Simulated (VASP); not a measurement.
# HfO2 (Fm-3m) in VASP: further runs

The runs below take HfO2 through relaxation of cell and atoms, single point, with PBE.

Everything below comes from runs of VASP 6.6.1. Logs are shortened: lines on timing, memory, paths and dates and some standing lists are left out, and cuts for length are marked.

### 1 The cell of the first run

Symmetry: Fm-3m, No. 225, cubic system. Conventional cell: a = 5.115 Å, b = 5.115 Å, c = 5.115 Å, α = 90.00°, β = 90.00°, γ = 90.00°. Within 2.9 Å of Hf (site symmetry m-3m) lie 8 O at 2.21 Å. Within 2.9 Å of O (site symmetry -43m) lie 4 Hf at 2.21 Å and 6 O at 2.56 Å.

### 2 Relaxation of cell and atoms, PBE

Contents of INCAR:

```
SYSTEM = HfO2
PREC = Accurate ; ENCUT = 600
EDIFF = 1E-7 ; ISMEAR = 0
SIGMA = 0.05 ; LREAL = .FALSE.
LASPH = .TRUE. ; NELM = 120
ALGO = Normal ; ISIF = 3
LWAVE = .FALSE. ; LCHARG = .FALSE.
GGA = PE ; IBRION = 2
NSW = 60 ; EDIFFG = -0.02
GGA_COMPAT = .FALSE. ; NELMIN = 4
```

Contents of KPOINTS:

```
Automatic mesh
0
G
  7 7 7
  0 0 0
```

Contents of POSCAR:

```
HfO2
1.0
    3.6168510000      0.0000000000      0.0000000000
    1.8084255000      3.1322848477      0.0000000000
    1.8084255000      1.0440949492      2.9531464752
Hf O
1 2
Direct
    0.0000000000      0.0000000000      0.0000000000
    0.2500000000      0.2500000000      0.2500000000
    0.7500000000      0.7500000000      0.7500000000
```

Potentials or basis: VASP PAW PBE potentials, release 64 (Hf_pv, O).

The run is started by

```
cat potpaw_PBE.64/Hf_pv/POTCAR potpaw_PBE.64/O/POTCAR > POTCAR
mpirun -np 1 vasp_std > vasp.out
```

OUTCAR:

```text
SYSTEM = HfO2
   PREC = Accurate
   ENCUT = 600
   EDIFF = 1E-7
   ISMEAR = 0
   LREAL = .FALSE.
   LASPH = .TRUE.
   NELM = 120
   ISIF = 3
   GGA = PE
   IBRION = 2
   NSW = 60
   EDIFFG = -0.02
   NELMIN = 4

 ion  position               nearest neighbor table
   1  0.000  0.000  0.000-   3 2.21   2 2.21   3 2.21   2 2.21   2 2.21   3 2.21   2 2.21   3 2.21

   2  0.250  0.250  0.250-   1 2.21   1 2.21   1 2.21   1 2.21
   3  0.750  0.750  0.750-   1 2.21   1 2.21   1 2.21   1 2.21

  LATTYP: Found a face centered cubic cell.
 ALAT       =     5.1149997373

  Lattice vectors:

 A1 = (   3.6168510000,   0.0000000000,   0.0000000000)
 A2 = (   1.8084255000,   3.1322848477,   0.0000000000)
 A3 = (   1.8084255000,   1.0440949492,   2.9531464752)

Analysis of symmetry for initial positions (statically):
=====================================================================
 Subroutine PRICEL returns:
 Original cell was already a primitive cell.

 Routine SETGRP: Setting up the symmetry group for a
 face centered cubic supercell.

 Subroutine GETGRP returns: Found 48 space group operations
 (whereof 48 operations were pure point group operations)
 out of a pool of 48 trial point group operations.

The static configuration has the point symmetry O_h .

Analysis of symmetry for dynamics (positions and initial velocities):
=====================================================================
 Subroutine PRICEL returns:
 Original cell was already a primitive cell.

 Routine SETGRP: Setting up the symmetry group for a
 face centered cubic supercell.

 Subroutine GETGRP returns: Found 48 space group operations
 (whereof 48 operations were pure point group operations)
 out of a pool of 48 trial point group operations.

The dynamic configuration has the point symmetry O_h .

 Subroutine INISYM returns: Found 48 space group operations
 (whereof 48 operations are pure point group operations),
 and found     1 'primitive' translations

----------------------------------------------------------------------------------------

                                     Primitive cell

  volume of cell :      33.4562

  direct lattice vectors                    reciprocal lattice vectors
     3.616851000  0.000000000  0.000000000     0.276483604 -0.159627883 -0.112873959
     1.808425500  3.132284848  0.000000000     0.000000000  0.319255767 -0.112873959
     1.808425500  1.044094949  2.953146475     0.000000000  0.000000000  0.338621876

  length of vectors
     3.616851000  3.616851000  3.616851000     0.338621876  0.338621876  0.338621876

  position of ions in fractional coordinates (direct lattice)
     0.000000000  0.000000000  0.000000000
     0.250000000  0.250000000  0.250000000
     0.750000000  0.750000000  0.750000000

  ion indices of the primitive-cell ions
   primitive index   ion index
                 1           1
                 2           2
                 3           3

----------------------------------------------------------------------------------------

 KPOINTS: Automatic mesh

Automatic generation of k-mesh.
 Grid dimensions read from file:
 generate k-points for:    7    7    7

 Generating k-lattice:

  Cartesian coordinates                     Fractional coordinates (reciprocal lattice)
     0.039497658 -0.022803983 -0.016124851     0.142857143 -0.000000000 -0.000000000
     0.000000000  0.045607967 -0.016124851     0.000000000  0.142857143  0.000000000
     0.000000000  0.000000000  0.048374554     0.000000000  0.000000000  0.142857143

  Length of vectors
     0.048374554  0.048374554  0.048374554

  Shift w.r.t. Gamma in fractional coordinates (k-lattice)
     0.000000000  0.000000000  0.000000000

 Subroutine IBZKPT returns following result:
 ===========================================

 Found     20 irreducible k-points:

 Following reciprocal coordinates:
            Coordinates               Weight
  0.000000  0.000000  0.000000      1.000000
  0.142857 -0.000000 -0.000000      8.000000
  0.285714 -0.000000 -0.000000      8.000000
  0.428571 -0.000000  0.000000      8.000000
  0.142857  0.142857 -0.000000      6.000000
  0.285714  0.142857 -0.000000     24.000000
[... 12 lines left out ...]
 -0.428571  0.428571  0.142857     24.000000
 -0.285714  0.428571  0.142857     24.000000
   k-points           NKPTS =     20   k-points in BZ     NKDIM =     20   number of bands    NBANDS=     15
   number of dos      NEDOS =    301   number of ions     NIONS =      3
   total plane-waves  NPLWV =  27000
   dimension x,y,z NGX =    30 NGY =   30 NGZ =   30
   dimension x,y,z NGXF=    60 NGYF=   60 NGZF=   60
   ions per type =               1   2
   NGX,Y,Z   is equivalent  to a cutoff of  13.79, 13.79, 13.79 a.u.
   NGXF,Y,Z  is equivalent  to a cutoff of  27.58, 27.58, 27.58 a.u.
 SYSTEM =  HfO2
   PREC   = accura    normal or accurate (medium, high low for compatibility)
   ISTART =      0    job   : 0-new  1-cont  2-samecut
   ICHARG =      2    charge: 1-file 2-atom 10-const
   ISPIN  =      1    spin polarized calculation?
   LNONCOLLINEAR =      F non collinear calculations
   LSORBIT =      F    spin-orbit coupling
   LASPH  =      T    aspherical Exc in radial PAW
   ENCUT  =  600.0 eV  44.10 Ry    6.64 a.u.   7.22  7.22  7.22*2*pi/ulx,y,z
   NELM   =    120;   NELMIN=  4; NELMDL= -5     # of ELM steps
   EDIFF  = 0.1E-06   stopping-criterion for ELM
   LREAL  =      F    real-space projection
   EDIFFG = -.2E-01   stopping-criterion for IOM
   NSW    =     60    number of steps for IOM
   IBRION =      2    ionic relax: 0-MD 1-quasi-New 2-CG
   NFREE  =      1    steps in history (QN), initial steepest desc. (CG)
   ISIF   =      3    stress and relaxation
   ISYM   =      2    0-nonsym 1-usesym 2-fastsym
   POTIM  = 0.5000    time-step for ionic-motion
   TEBEG  =    0.0;   TEEND  =   0.0 temperature during run
   PSTRESS=    0.0 pullay stress
   NELECT =      22.0000    total number of electrons
   NUPDOWN=      -1.0000    fix difference up-down
   EMIN   =  10.00;   EMAX   =-10.00  energy-range for DOS
   EFERMI =   0.00;   METHOD = LEGACY
   ISMEAR =     0;   SIGMA  =   0.05  broadening in eV -4-tet -1-fermi 0-gaus
   EFERMI_NEDOS =   21; number of points for ismear=-14 and -15
   IALGO  =     38    algorithm
   IMIX   =      4    mixing-type and parameters
     AMIX     =   0.40;   BMIX     =  1.00
     AMIX_MAG =   1.60;   BMIX_MAG =  1.00
  volume/ion in A,a.u.               =      11.15        75.26
  Fermi-wavevector in a.u.,A,eV,Ry     =   1.423607  2.690227 27.574340  2.026657
  Thomas-Fermi vector in A             =   2.544187
   LORBIT       =      0    0 simple, 1 ext, 2 COOP (PROOUT), +10 PAW based schemes
   GGA     = PE    functional components
   LHFCALC =     F    Hartree Fock is set to
   AEXX    =    0.0000 exact exchange contribution
   IVDW    =     0    specifies the selected vdW correction
   LEPSILON=     F    determine dielectric tensor
   LRPA    =     F    only Hartree local field effects (RPA)
 conjugate gradient relaxation of ions
 non-spin polarized calculation
 Gauss-broadening in eV      SIGMA  =   0.05
  energy-cutoff  :      600.00
  volume of cell :       33.46
 maximum number of plane-waves:      1139
 NGX is ok and might be reduce to    30
   NGX = 15   NGY = 15   NGZ = 15

--------------------------------------- Ionic step        1  -------------------------------------------

 number of electron      21.9999993 magnetization

 Free energy of the ion-electron system (eV)
  ---------------------------------------------------
  ext. energy  EPLUGINS =         0.00000000
  ---------------------------------------------------
  free energy    TOTEN  =       -30.23889439 eV

  energy without entropy =      -30.23889439  energy(sigma->0) =      -30.23889439

------------------------ aborting loop because EDIFF is reached ----------------------------------------

  FORCE on cell =-STRESS in cart. coord.  units (eV):
  Direction    XX          YY          ZZ          XY          YZ          ZX
  --------------------------------------------------------------------------------------
  -------------------------------------------------------------------------------------
  Total       -1.3014671     -1.3014671     -1.3014671     -0.0000000      0.0000000     -0.0000000
  in kB      -62.3256628    -62.3256628    -62.3256628     -0.0000000      0.0000000     -0.0000000
  external PRESSURE =     -62.3256628 kB  Pullay stress =       0.0000000 kB

 VOLUME and BASIS-vectors are now :
 -----------------------------------------------------------------------------
  energy-cutoff  :      600.00
  volume of cell :       33.46
      direct lattice vectors                 reciprocal lattice vectors
     3.616851000  0.000000000  0.000000000     0.276483604 -0.159627883 -0.112873959
     1.808425500  3.132284848  0.000000000     0.000000000  0.319255767 -0.112873959
     1.808425500  1.044094949  2.953146475     0.000000000  0.000000000  0.338621876
[... 38 lines left out ...]
 POSITION                                       TOTAL-FORCE (eV/Angst)
 -----------------------------------------------------------------------------------
      3.54115     -0.00000     -0.00000         0.000000     -0.000000      0.000000
      1.77058      1.02224      0.72284        -0.000000      0.000000      0.000000
      5.31173      3.06673      2.16851         0.000000     -0.000000     -0.000000
 -----------------------------------------------------------------------------------
    total drift:                                0.000000      0.000000      0.000000

  FREE ENERGIE OF THE ION-ELECTRON SYSTEM (eV)
  ---------------------------------------------------
  free  energy   TOTEN  =       -30.2195366379 eV

  energy  without entropy=      -30.2195366379  energy(sigma->0) =      -30.21953664

--------------------------------------- Ionic step        3  -------------------------------------------

 number of electron      21.9999997 magnetization

 Free energy of the ion-electron system (eV)
  ---------------------------------------------------
  ext. energy  EPLUGINS =         0.00000000
  ---------------------------------------------------
  free energy    TOTEN  =       -30.25612998 eV

  energy without entropy =      -30.25612998  energy(sigma->0) =      -30.25612998

 E-fermi :   4.3958     XC(G=0): -11.8352

 val. band max:        4.1820450645   @ k =  -0.4286   0.4286  -0.0000
 cond. band min:       8.1534958468   @ k =   0.0000   0.0000   0.0000
 fundamental gap:      3.9714507822
 Fermi energy:         4.3957692993

 k-point     1 :       0.0000    0.0000    0.0000
  band No.  band energies     occupation
      1     -25.4162      2.00000
      2     -25.4162      2.00000
      3     -25.4162      2.00000
      4     -14.4553      2.00000
      5     -11.4261      2.00000
      6      -1.0663      2.00000
      7      -1.0663      2.00000
      8      -1.0663      2.00000
      9       3.6652      2.00000
     10       3.6652      2.00000
     11       3.6652      2.00000
     12       8.1535      0.00000
     13       8.1535      0.00000
     14      10.1064      0.00000
     15      14.6876      0.00000
[... 362 lines left out ...]
 POSITION                                       TOTAL-FORCE (eV/Angst)
 -----------------------------------------------------------------------------------
      0.00000      0.00000      0.00000         0.000000      0.000000      0.000000
      1.79284      1.03510      0.73192        -0.000000     -0.000000     -0.000000
      5.37852      3.10529      2.19577         0.000000      0.000000      0.000000
 -----------------------------------------------------------------------------------
    total drift:                                0.000000      0.000000     -0.000000

  FREE ENERGIE OF THE ION-ELECTRON SYSTEM (eV)
  ---------------------------------------------------
  free  energy   TOTEN  =       -30.2561299781 eV

  energy  without entropy=      -30.2561299781  energy(sigma->0) =      -30.25612998

 reached required accuracy - stopping structural energy minimisation
```

Wall time 66 s (1 thread of Intel Xeon 8481C, shared host); peak memory 0.18 GiB.

What came out:

- Free energy: -30.2561 eV
- Relaxed volume: 10.87 Å³/atom
- Relaxed cell: a = 3.586 Å, b = 3.586 Å, c = 3.586 Å, α = 60.00°, β = 60.00°, γ = 60.00°
- Space group after relaxing (to 0.1 Å): Fm-3m (No. 225)
- Energy gained by relaxing: 5.7 meV/atom
- Ionic steps: 3
- Pressure after relaxing: -0.1 GPa
- Band gap on the k mesh: 3.97 eV (least direct gap 4.16 eV)

Step by step:
```csv
step,energy change (eV),largest force (eV/Å),pressure (GPa),volume (Å³)
1,0.0000,0.0000,-6.23,33.46
2,0.0194,0.0000,10.18,31.40
3,-0.0172,0.0000,-0.06,32.60
```

Final structure:
```
Hf O
1.0
     3.58568    0.00000    0.00000
     1.79284    3.10529    0.00000
     1.79284    1.03510    2.92770
Hf O
1 2
Direct
  0.00000 0.00000 0.00000
  0.25000 0.25000 0.25000
  0.75000 0.75000 0.75000
```

Levels at points of the mesh, in eV from the valence-band top:
```csv
k point,band 9,band 10,band 11,band 12,band 13,band 14
"(0.00, 0.00, 0.00)",-0.52,-0.52,-0.52,3.97,3.97,5.92
```

Caveat: spin-orbit coupling is left out, which moves the levels of the heavy elements; an odd mesh through Γ misses points on the zone boundary, where band edges can lie.

(Continued in part 2 of 2.)
